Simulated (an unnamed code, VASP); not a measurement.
Two plane-wave programs on K

The input INCAR:

```
SYSTEM = K
ALGO = Fast
EDIFF = 1E-6
ENCUT = 520
GGA = PS
ISIF = 2
ISMEAR = 0
LASPH = .TRUE.
LCHARG = .FALSE.
LREAL = .FALSE.
LWAVE = .FALSE.
NBANDS = 16
NELM = 80
PREC = Accurate
SIGMA = 0.1
```

The input KPOINTS:

```
k-points
0
G
  10 10 6
  0 0 0
```

POSCAR

```
K
1.0
    2.5488896369     -3.9290559399      0.1216711701
    2.5488896369      3.9290559399     -0.1216711701
    0.0000000000     -0.2348226482      7.3453555508
K
2
Direct
    0.8196135036      0.1803864964      0.2180138904
    0.1803864964      0.8196135036      0.7819861096
```

Input for the unnamed code:

```yaml
crystal:
  lattice:
    - [2.5488896369, -3.9290559399, 0.1216711701]
    - [2.5488896369, 3.9290559399, -0.1216711701]
    - [0.0, -0.2348226482, 7.3453555508]
  atoms:
    - { symbol: K, position: [0.8196135036, 0.1803864964, 0.2180138904] }
    - { symbol: K, position: [0.1803864964, 0.8196135036, 0.7819861096] }
basis:
  ecutwfc: 420
kpoints:
  mp_grid: { grid: [10, 10, 6] }
hamiltonian:
  xc: pbesol
scf:
  occupations: { method: gaussian, width: 0.1 }
output:
  forces: true
  stress: true
  eigenvalues: true
  populations: true
```

Alike in both runs: task single point; functional PBEsol; k mesh 10 × 10 × 6; occupations gaussian, width 0.1 eV; no spin polarisation.

|  | VASP | unnamed code |
| --- | --- | --- |
| version | VASP 6.6.1 | unnamed code |
| potentials or method | VASP PAW PBE potentials, release 64 (K_sv), cutoff 520 eV | scalar-relativistic, plane waves, PAW |
| valence electrons in the cell | 18 | 18 |

```tsv
	VASP	unnamed code	unnamed code less VASP
gap on the k mesh at the Fermi level (eV)	none	none	-
pressure (GPa)	0.0	0.0	+0.01
traceless stress, the component that is largest in VASP (GPa)	-0.25	-0.25	0.000
rms of the force components (eV/Å)	0.137	0.138	+0.0015
```

VASP's potentials were made for PBE, not for PBEsol. Atom by atom the forces differ by 0.001 eV/Å (rms over components). A gap of «none» marks a metal or a gap that the smearing closes. With one functional, cell and mesh, what is left measures potentials, basis and numerics.
